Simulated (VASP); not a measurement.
# As (P6/mmm) in VASP: vibrations by perturbation theory with PBE

Aim: the vibrations by perturbation theory of As with PBE.

All numbers are computed with VASP 6.6.1; they aren't measurements. Logs are shortened: lines on timing, memory, paths and dates and some standing lists are left out, and cuts for length are marked.

## Step 1: The cell of the first run

It takes space group P6/mmm (No. 191, hexagonal). The conventional cell has a = 4.566 Å, b = 4.566 Å, c = 2.834 Å, α = 90.00°, β = 90.00°, γ = 120.00°. As (site symmetry -6m2) has 5 As at 2.64 to 2.83 Å within 3.5 Å.

This isn't the form of As at room conditions, which is rhombohedral.

## Step 2: Vibrations by perturbation theory, PBE

Input file INCAR:

```
SYSTEM = As
  PREC = Accurate
  ENCUT = 520
  EDIFF = 1E-8
  ISMEAR = -1
  SIGMA = 0.05
  LREAL = .False.
  LASPH = .True.
  NELM = 60
  ALGO = Normal
  ISIF = 2
  LWAVE = .False.
  LCHARG = .False.
  GGA = PE
  IBRION = 8
  NSW = 1
```

Input file KPOINTS:

```
regular mesh
0
Gamma
  7 7 9
  0 0 0
```

Input file POSCAR:

```
As
1.0
    4.5664000000      0.0000000000      0.0000000000
   -2.2832000000      3.9546200000      0.0000000000
    0.0000000000      0.0000000000      2.8337400000
As
2
Direct
    0.3333300000      0.6666700000      0.0000000000
    0.6666700000      0.3333300000      0.0000000000
```

Potentials or basis: VASP PAW PBE potentials, release 64 (As).

The run is started by

```
cat potpaw_PBE.64/As/POTCAR > POTCAR
mpirun -np 1 vasp_std > vasp.out
```

OUTCAR:

```text
SYSTEM = As
   PREC = Accurate
   ENCUT = 520
   EDIFF = 1E-8
   ISMEAR = -1
   LREAL = .False.
   LASPH = .True.
   NELM = 60
   ISIF = 2
   GGA = PE
   IBRION = 8
   NSW = 1

 ion  position               nearest neighbor table
   1  0.333  0.667  0.000-   2 2.64   2 2.64   2 2.64
   2  0.667  0.333  0.000-   1 2.64   1 2.64   1 2.64

  LATTYP: Found a hexagonal cell.
 ALAT       =     4.5664000000
 C/A-ratio  =     0.6205632446

  Lattice vectors:

 A1 = (   4.5664000000,   0.0000000000,   0.0000000000)
 A2 = (  -2.2832000000,   3.9546200000,   0.0000000000)
 A3 = (   0.0000000000,   0.0000000000,   2.8337400000)

Analysis of symmetry for initial positions (statically):
=====================================================================
 Subroutine PRICEL returns:
 Original cell was already a primitive cell.

 Routine SETGRP: Setting up the symmetry group for a
 hexagonal supercell.

 Subroutine GETGRP returns: Found  8 space group operations
 (whereof  8 operations were pure point group operations)
 out of a pool of 24 trial point group operations.

The static configuration has the point symmetry D_2h.

Analysis of symmetry for dynamics (positions and initial velocities):
=====================================================================
 Subroutine PRICEL returns:
 Original cell was already a primitive cell.

 Routine SETGRP: Setting up the symmetry group for a
 hexagonal supercell.

 Subroutine GETGRP returns: Found  8 space group operations
 (whereof  8 operations were pure point group operations)
 out of a pool of 24 trial point group operations.

The dynamic configuration has the point symmetry D_2h.

 Subroutine INISYM returns: Found  8 space group operations
 (whereof  8 operations are pure point group operations),
 and found     1 'primitive' translations

----------------------------------------------------------------------------------------

                                     Primitive cell

  volume of cell :      51.1727

  direct lattice vectors                    reciprocal lattice vectors
     4.566400000  0.000000000  0.000000000     0.218990890  0.126434398  0.000000000
    -2.283200000  3.954620000  0.000000000     0.000000000  0.252868796  0.000000000
     0.000000000  0.000000000  2.833740000     0.000000000  0.000000000  0.352890526

  length of vectors
     4.566400000  4.566401382  2.833740000     0.252868873  0.252868796  0.352890526

  position of ions in fractional coordinates (direct lattice)
     0.333330000  0.666670000  0.000000000
     0.666670000  0.333330000  0.000000000

  ion indices of the primitive-cell ions
   primitive index   ion index
                 1           1
                 2           2

----------------------------------------------------------------------------------------

 KPOINTS: regular mesh

Automatic generation of k-mesh.
 Grid dimensions read from file:
 generate k-points for:    7    7    9

 Generating k-lattice:

  Cartesian coordinates                     Fractional coordinates (reciprocal lattice)
     0.031284413  0.018062057  0.000000000     0.142857143 -0.000000000  0.000000000
     0.000000000  0.036124114  0.000000000     0.000000000  0.142857143  0.000000000
     0.000000000  0.000000000  0.039210058     0.000000000  0.000000000  0.111111111

  Length of vectors
     0.036124125  0.036124114  0.039210058

  Shift w.r.t. Gamma in fractional coordinates (k-lattice)
     0.000000000  0.000000000  0.000000000

 Subroutine IBZKPT returns following result:
 ===========================================

 Found     80 irreducible k-points:

 Following reciprocal coordinates:
            Coordinates               Weight
  0.000000  0.000000  0.000000      1.000000
  0.142857 -0.000000  0.000000      4.000000
 -0.142857  0.142857  0.000000      2.000000
  0.285714 -0.000000  0.000000      4.000000
 -0.285714  0.285714  0.000000      2.000000
  0.428571 -0.000000  0.000000      4.000000
[... 16 lines left out ...]
 -0.428571  0.428571  0.111111      4.000000
  0.142857  0.142857  0.111111      4.000000
 [... further k-points ...]
   k-points           NKPTS =     80   k-points in BZ     NKDIM =     80   number of bands    NBANDS=      9
   number of dos      NEDOS =    301   number of ions     NIONS =      2
   total plane-waves  NPLWV =  31104
[... 23 lines left out ...]
   POTIM  = 0.5000    time-step for ionic-motion
   TEBEG  =    0.0;   TEEND  =   0.0 temperature during run
   PSTRESS=    0.0 pullay stress
   NELECT =      10.0000    total number of electrons
   NUPDOWN=      -1.0000    fix difference up-down
   EMIN   =  10.00;   EMAX   =-10.00  energy-range for DOS
   EFERMI =   0.00;   METHOD = LEGACY
   ISMEAR =    -1;   SIGMA  =   0.05  broadening in eV -4-tet -1-fermi 0-gaus
   EFERMI_NEDOS =   21; number of points for ismear=-14 and -15
   IALGO  =     38    algorithm
   IMIX   =      4    mixing-type and parameters
     AMIX     =   0.40;   BMIX     =  1.00
     AMIX_MAG =   1.60;   BMIX_MAG =  1.00
  volume/ion in A,a.u.               =      25.59       172.67
  Fermi-wavevector in a.u.,A,eV,Ry     =   0.950011  1.795260 12.279540  0.902521
  Thomas-Fermi vector in A             =   2.078348
   LORBIT       =      0    0 simple, 1 ext, 2 COOP (PROOUT), +10 PAW based schemes
   GGA     = PE    functional components
   LHFCALC =     F    Hartree Fock is set to
   AEXX    =    0.0000 exact exchange contribution
   IVDW    =     0    specifies the selected vdW correction
   LEPSILON=     F    determine dielectric tensor
   LRPA    =     F    only Hartree local field effects (RPA)
 non-spin polarized calculation
  energy-cutoff  :      520.00
  volume of cell :       51.17
 maximum number of plane-waves:      1402
 NGX is ok and might be reduce to    36

--------------------------------------- Ionic step        1  -------------------------------------------

 number of electron      10.0000000 magnetization

 number of electron       9.9999998 magnetization

 Free energy of the ion-electron system (eV)
  ---------------------------------------------------
  ext. energy  EPLUGINS =         0.00000000
  ---------------------------------------------------
  free energy    TOTEN  =        -8.93843509 eV

  energy without entropy =       -8.93329609  energy(sigma->0) =       -8.93586559

 E-fermi :   3.7932     XC(G=0):  -9.0075

 val. band max:        3.6972395735   @ k =  -0.1429   0.4286   0.4444
 cond. band min:       3.8656701310   @ k =  -0.1429   0.2857   0.0000
 fundamental gap:      0.1684305574
 Fermi energy:         3.7932055005

 k-point     1 :       0.0000    0.0000    0.0000
  band No.  band energies     occupation
      1     -10.3281      2.00000
      2      -4.7248      2.00000
      3      -0.3701      2.00000
      4      -0.3697      2.00000
      5       3.9281      0.12614
      6       3.9286      0.12509
      7       7.1045      0.00000
      8       8.5017      0.00000
      9      10.9960      0.00000
[... 265 lines left out ...]
 k-point    24 :       0.1429    0.1429    0.1111
  band No.  band energies     occupation
      1      -9.7042      2.00000
      2      -5.9142      2.00000
      3      -0.8411      2.00000
      4       1.0170      2.00000
      5       4.0549      0.01060
      6       5.5384      0.00000
      7       5.7470      0.00000
      8       8.6848      0.00000
      9      10.7311      0.00000

 [... further k-points ...]

------------------------ aborting loop because EDIFF is reached ----------------------------------------

  FORCE on cell =-STRESS in cart. coord.  units (eV):
  Direction    XX          YY          ZZ          XY          YZ          ZX
  --------------------------------------------------------------------------------------
  -------------------------------------------------------------------------------------
  Total       -0.2995850     -0.2993826      0.5925539      0.0001756      0.0000000      0.0000000
  in kB       -9.3797660     -9.3734261     18.5523853      0.0054970      0.0000000      0.0000000
  external PRESSURE =      -0.0669356 kB  Pullay stress =       0.0000000 kB

 VOLUME and BASIS-vectors are now :
 -----------------------------------------------------------------------------
  energy-cutoff  :      520.00
  volume of cell :       51.17
      direct lattice vectors                 reciprocal lattice vectors
     4.566400000  0.000000000  0.000000000     0.218990890  0.126434398  0.000000000
    -2.283200000  3.954620000  0.000000000     0.000000000  0.252868796  0.000000000
     0.000000000  0.000000000  2.833740000     0.000000000  0.000000000  0.352890526

 POSITION                                       TOTAL-FORCE (eV/Angst)
 -----------------------------------------------------------------------------------
     -0.00002      2.63643      0.00000         0.000192     -0.000111      0.000000
      2.28322      1.31819      0.00000        -0.000192      0.000111     -0.000000
 -----------------------------------------------------------------------------------
    total drift:                                0.000000      0.000000      0.000000

  FREE ENERGIE OF THE ION-ELECTRON SYSTEM (eV)
  ---------------------------------------------------
  free  energy   TOTEN  =        -8.9384350927 eV

  energy  without entropy=       -8.9332960897  energy(sigma->0) =       -8.93586559

[... ionic steps 2 to 3 ...]

--------------------------------------- Ionic step        4  -------------------------------------------

------------------------ aborting loop because EDIFF is reached ----------------------------------------

[... ionic steps 5 to 5 ...]

--------------------------------------- Ionic step        6  -------------------------------------------

 Free energy of the ion-electron system (eV)
  ---------------------------------------------------
  ---------------------------------------------------
  free energy    TOTEN  =        -0.02850225 eV

  energy without entropy =       -0.02850225

------------------------ aborting loop because EDIFF is reached ----------------------------------------

 INTERNAL STRAIN TENSOR  FOR ION    1  DIRECTION 3   (eV/Angst):
 -----------------------------------------------------------------------------
     0.00738  0.00002  0.00012
     0.00002  0.00740 -0.00007
     0.00009 -0.00005 -0.03108

 INTERNAL STRAIN TENSOR FOR ION    2 for displacements in x,y,z  (eV/Angst):
          X           Y           Z          XY          YZ          ZX
  --------------------------------------------------------------------------------
  x     0.00635    -0.00441    -0.00466     3.67913     0.00000     0.00000
  y     3.75613    -3.75726     0.00269    -0.11821     0.00000     0.00000
  z     0.00000     0.00000     0.00000     0.00000     0.00005    -0.00012

 SECOND DERIVATIVES (NOT SYMMETRIZED)
 ------------------------------------
               1X          1Y          1Z          2X          2Y          2Z
  1X    -4.227405   -0.002331    0.000000    4.227405    0.002331    0.000000
  1Y    -0.002331   -4.230100    0.000000    0.002331    4.230100    0.000000
  1Z     0.000000    0.000000   -1.103815    0.000000    0.000000    1.103815
  2X     4.227405    0.002331    0.000000   -4.227405   -0.002331    0.000000
  2Y     0.002331    4.230100    0.000000   -0.002331   -4.230100    0.000000
  2Z     0.000000    0.000000    1.103815    0.000000    0.000000   -1.103815

 Eigenvectors and eigenvalues of the dynamical matrix
 ----------------------------------------------------

   1 f  =    5.254185 THz    33.013020 2PiTHz  175.260758 cm-1    21.729555 meV
             X         Y         Z           dx          dy          dz
     -0.000023  2.636427  0.000000     0.353385    0.612469    0.000000
      2.283223  1.318193  0.000000    -0.353385   -0.612469   -0.000000
[... 11 lines left out ...]
   4 f  =    0.000000 THz     0.000000 2PiTHz    0.000002 cm-1     0.000000 meV
             X         Y         Z           dx          dy          dz
     -0.000023  2.636427  0.000000     0.136311    0.682874    0.122890
      2.283223  1.318193  0.000000     0.136311    0.682874    0.122890

   5 f/i=    0.000000 THz     0.000000 2PiTHz    0.000001 cm-1     0.000000 meV
             X         Y         Z           dx          dy          dz
     -0.000023  2.636427  0.000000     0.051503    0.114935   -0.695800
      2.283223  1.318193  0.000000     0.051503    0.114935   -0.695800

   6 f/i=    0.000000 THz     0.000000 2PiTHz    0.000002 cm-1     0.000000 meV
             X         Y         Z           dx          dy          dz
     -0.000023  2.636427  0.000000     0.691930   -0.143082    0.027581
      2.283223  1.318193  0.000000     0.691930   -0.143082    0.027581

--------------------------------------------------------------------------------------------------------

 ELASTIC MODULI CONTR FROM IONIC RELAXATION (kBar)
 Direction    XX          YY          ZZ          XY          YZ          ZX
 --------------------------------------------------------------------------------
 XX        -104.4249    104.4560     -0.0747      3.1697      0.0000      0.0000
 YY         104.4560   -104.4872      0.0748     -3.2236      0.0000      0.0000
 ZZ          -0.0747      0.0748     -0.0002      0.1294      0.0000      0.0000
 XY           3.1697     -3.2236      0.1294   -100.3578      0.0000      0.0000
 YZ           0.0000      0.0000      0.0000      0.0000     -0.0000      0.0000
 ZX           0.0000      0.0000      0.0000      0.0000      0.0000     -0.0000
 --------------------------------------------------------------------------------
```

It took 3.1 min on 1 thread of Intel Xeon Platinum 8259CL at 2.50GHz (Skylake/Cascade Lake), shared host; peak memory 0.28 GiB.

Results:

| Property | Result |
| --- | --- |
| Highest phonon frequency at Γ | 175 cm⁻¹ |

Phonon frequencies in cm⁻¹ (negative: imaginary):
```tsv
q point	frequencies
(0.000, 0.000, 0.000)	0 0 0 90 175 175
```
